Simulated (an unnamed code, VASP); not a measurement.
# One calculation of AlGa3N4, two programs

The input INCAR:

```
  ALGO = Normal
  EDIFF = 1E-6
  ENCUT = 1330
  GGA = CA
  GGA_COMPAT = False
  ISIF = 2
  ISMEAR = 0
  LASPH = True
  LCHARG = False
  LREAL = False
  LWAVE = False
  NBANDS = 41
  NELM = 120
  PREC = Accurate
  SIGMA = 0.05
```

Contents of KPOINTS:

```
k-points
0
Gamma
  6 6 6
```

File POSCAR:

```
AlGa3N4
1.0
    4.3824846439     -0.0515716627     -0.0515716627
   -0.0515716627      4.3824846439     -0.0515716627
   -0.0515716627     -0.0515716627      4.3824846439
Al Ga N
1 3 4
Direct
    0.0000000000      0.0000000000      0.0000000000
    0.5000000000      0.5000000000      0.0000000000
    0.5000000000      0.0000000000      0.5000000000
    0.0000000000      0.5000000000      0.5000000000
    0.7548078379      0.7548078379      0.2451921621
    0.7548078379      0.2451921621      0.7548078379
    0.2451921621      0.7548078379      0.7548078379
    0.2451921621      0.2451921621      0.2451921621
```

Input for the unnamed code:

```yaml
crystal:
  lattice:
    - [4.3824846439, -0.0515716627, -0.0515716627]
    - [-0.0515716627, 4.3824846439, -0.0515716627]
    - [-0.0515716627, -0.0515716627, 4.3824846439]
  atoms:
    - { symbol: Al, position: [0.0, 0.0, 0.0] }
    - { symbol: Ga, position: [0.5, 0.5, 0.0] }
    - { symbol: Ga, position: [0.5, 0.0, 0.5] }
    - { symbol: Ga, position: [0.0, 0.5, 0.5] }
    - { symbol: "N", position: [0.7548078379, 0.7548078379, 0.2451921621] }
    - { symbol: "N", position: [0.7548078379, 0.2451921621, 0.7548078379] }
    - { symbol: "N", position: [0.2451921621, 0.7548078379, 0.7548078379] }
    - { symbol: "N", position: [0.2451921621, 0.2451921621, 0.2451921621] }
basis:
  ecutwfc: 520.0
kpoints:
  mp_grid: { grid: [6, 6, 6] }
hamiltonian:
  xc: lda
  pseudopotentials: { kind: paw, paw: { folder: soft_1 } }
scf:
  occupations: { method: gaussian, width: 0.05 }
output:
  forces: true
  stress: true
  eigenvalues: true
```

Change from the starting cell: equal engineering shear yz, xz and xy -0.0233, equal normal strain along x, y and z -0.0100.

Alike in both runs: task single point; functional LDA; k mesh 6 × 6 × 6; occupations gaussian, width 0.05 eV; no spin polarisation.

|  | VASP | unnamed code |
| --- | --- | --- |
| version | VASP 6.6.1 | unnamed code |
| potentials or method | VASP PAW LDA potentials, release 64 (Al, Ga_d, N_h) | scalar-relativistic, plane waves, PAW |
| plane-wave cutoff (eV) | 1330 | 520 |
| valence electrons in the cell | 62 | 62 |

The unnamed code gave:

* gap on the k mesh at the Fermi level (eV): 2.65
* least direct gap on the mesh (eV): 2.65
* pressure (GPa): 7.1
* traceless stress, the component that is largest in VASP (GPa): 5.70
* rms of the force components (eV/Å): 0.300

Problem. Which values does VASP return?

Solution. gap on the k mesh at the Fermi level (eV): 2.66; least direct gap on the mesh (eV): 2.66; pressure (GPa): 8.2; traceless stress, the component that is largest in VASP (GPa): 5.77; rms of the force components (eV/Å): 0.310.

The unnamed code warns that its potentials were made for another functional, while VASP's fit it. LDA's correlation is that of Perdew and Zunger in VASP and of Perdew and Wang (1992) in the unnamed code. Atom by atom the forces differ by 0.015 eV/Å (rms over components).

Run times:

|  | unnamed code | VASP |
| --- | --- | --- |
| wall time | 6.9 s | not given |
| run on | 2 threads | 1 core |
| processor | Arm Neoverse V2 | Intel Xeon Platinum 8259CL (Skylake/Cascade Lake) |
| launch command | `dft run input.yaml --threads 2 --pin off --max-ram 4096MiB --backend cpu --events-out ev --progress --plain --runs-dir out` | `mpirun -np 1 vasp_std > vasp.out` |

Each time is that of a single run on a host shared with other jobs, which can slow it. A run may also have computed things that aren't shown. The unnamed code was a development build. These times show the scale of the cost.
